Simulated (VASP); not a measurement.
# HfS2: single point with PBE+D3(BJ)

HfS2, a slab with vacuum:

```
S Hf
1.0
     3.61835    0.00000    0.00000
    -1.80918    3.13359    0.00000
     0.00000    0.00000   23.32156
S Hf
4 2
Direct
  0.66667 0.33333 0.19295
  0.33333 0.66667 0.31777
  0.66667 0.33333 0.49528
  0.33333 0.66667 0.62009
  0.00000 0.00000 0.25536
  0.00000 0.00000 0.55769
```

This cell differs from its parent crystal: layers slid over each other.

```
Program             : VASP 6.6.1
Task                : single point
Functional          : PBE
Dispersion          : D3(BJ)
Potentials or basis : VASP PAW PBE potentials, release 64 (S, Hf_pv)
Cutoff              : 400 eV
k mesh              : 9 × 9 × 1
Occupations         : gaussian, width 0.05 eV
Spin                : no spin polarisation
```

```yaml
Largest_force: 0.069 eV/Å
Band_gap_on_the_k_mesh: 1.22 eV (least direct gap 2.07 eV)
Dispersion_energy_per_atom: -0.251 eV
```

Forces on the atoms (eV/Å):
```
S    0.000  0.000  0.069
S    0.000  0.000 -0.007
S    0.000  0.000  0.007
S    0.000  0.000 -0.069
Hf   0.000  0.000  0.033
Hf   0.000  0.000 -0.033
```

Levels at points of the mesh, in eV from the valence-band top:
| k point | band 19 | band 20 | band 21 | band 22 | band 23 | band 24 | band 25 | band 26 |
| --- | --- | --- | --- | --- | --- | --- | --- | --- |
| (0.00, 0.00, 0.00) | -0.01 | -0.01 | 0.00 | 0.00 | 2.07 | 2.07 | 2.08 | 2.08 |

Wall time 2.9 min on 1 thread of Intel Xeon 8481C (shared host), peak memory 0.3 GiB.

Caveat: the cell differs from its parent crystal (layers slid over each other); spin-orbit coupling is left out, which moves the levels of the heavy elements.
